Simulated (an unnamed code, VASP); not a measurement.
# YLu2F3 in VASP and in the unnamed code

```
Y Lu F
1.0
     3.50267    0.00000    0.00000
     0.00000    3.50267    0.00000
     0.00000    0.00000    9.57942
Y Lu F
1 2 3
Direct
  0.00000 0.00000 0.50000
  0.00000 0.50000 0.16730
  0.50000 0.00000 0.83270
  0.50000 0.50000 0.00000
  0.00000 0.00000 0.00000
  0.50000 0.50000 0.50000
```

Change from the starting cell: species swapped into the Li3MnAs2 type (P-4m2, No. 115).

Alike in both runs: functional PBE; k mesh 10 × 10 × 4; occupations gaussian, width 0.1 eV; no spin polarisation.

The unnamed code relaxed the structure, and its values are those at the end. VASP's run is a single point on that final structure, the one shown.

```csv
,VASP,unnamed code
version,VASP 6.6.1,unnamed code
potentials or method,"VASP PAW PBE potentials, release 64 (Y_sv, Lu, F)","scalar-relativistic, plane waves, PAW"
plane-wave cutoff (eV),520,420
valence electrons in the cell,82,82
```

The unnamed code gave:

* gap on the k mesh at the Fermi level (eV): none
* pressure (GPa): 0.0
* rms of the force components (eV/Å): 0.000

Q: Which values does VASP return?

A: gap on the k mesh at the Fermi level (eV): none; pressure (GPa): 0.1; rms of the force components (eV/Å): 0.024.

A gap of «none» marks a metal or a gap that the smearing closes.

Neither program's run includes spin-orbit coupling.

Time and hardware:

|  | VASP | unnamed code |
| --- | --- | --- |
| wall time | not given | 5.4 min |
| run on | 1 core | 1 thread |
| processor | Intel Xeon 6975P-C (Granite Rapids) | Arm Neoverse V1 |
| launch command | `mpirun -np 1 vasp_std > vasp.out` | `dft run input.yaml --threads 1 --pin off --max-ram 2560MiB --backend cpu --events-out ev --progress --plain --runs-dir out` |

Each run was timed once on a host shared with other jobs, which can slow it. The unnamed code's time covers its whole relaxation, of 6 steps. The unnamed code was a development build.
